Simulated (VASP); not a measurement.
Input of a VASP 6.6.1 run:

Contents of INCAR:

```
SYSTEM = In
PREC = Accurate
ENCUT = 400
EDIFF = 1E-6
ISMEAR = 0
SIGMA = 0.1
LREAL = .FALSE.
LASPH = .TRUE.
NELM = 120
ALGO = Normal
ISIF = 2
LWAVE = .FALSE.
LCHARG = .FALSE.
LDIPOL = .TRUE.
IDIPOL = 3
DIPOL = 0.5 0.5 0.500
GGA = PE
NBANDS = 20
GGA_COMPAT = .FALSE.
NELMDL = -8
```

KPOINTS

```
regular mesh
0
G
  6 6 1
  0 0 0
```

POSCAR

```
In
1.0
    3.8513580000      0.0000000000      0.0000000000
   -1.9256790000      3.3353740000      0.0000000000
    0.0000000000      0.0000000000     14.0000000000
In
2
Direct
    0.6666666700      0.3333333300      0.5000000000
    0.3333333300      0.6666666700      0.5000000000
```

Potentials or basis: VASP PAW PBE potentials, release 64 (In_d).

Command:

```bash
$ cat potpaw_PBE.64/In_d/POTCAR > POTCAR
$ mpirun -np 1 vasp_std > vasp.out
```

(1) Estimate the band gap on the k mesh.

## Answers

(1) zero (bands 13 and 14 overlap by 3.05 eV).

Caveat: spin-orbit coupling is left out, which moves the levels of the heavy elements.

Cost: the PBE single point behind this (2 atoms in its input) needed 31 s of wall time on one MPI rank of Intel Xeon 8481C. The host was shared, so the time is rough.
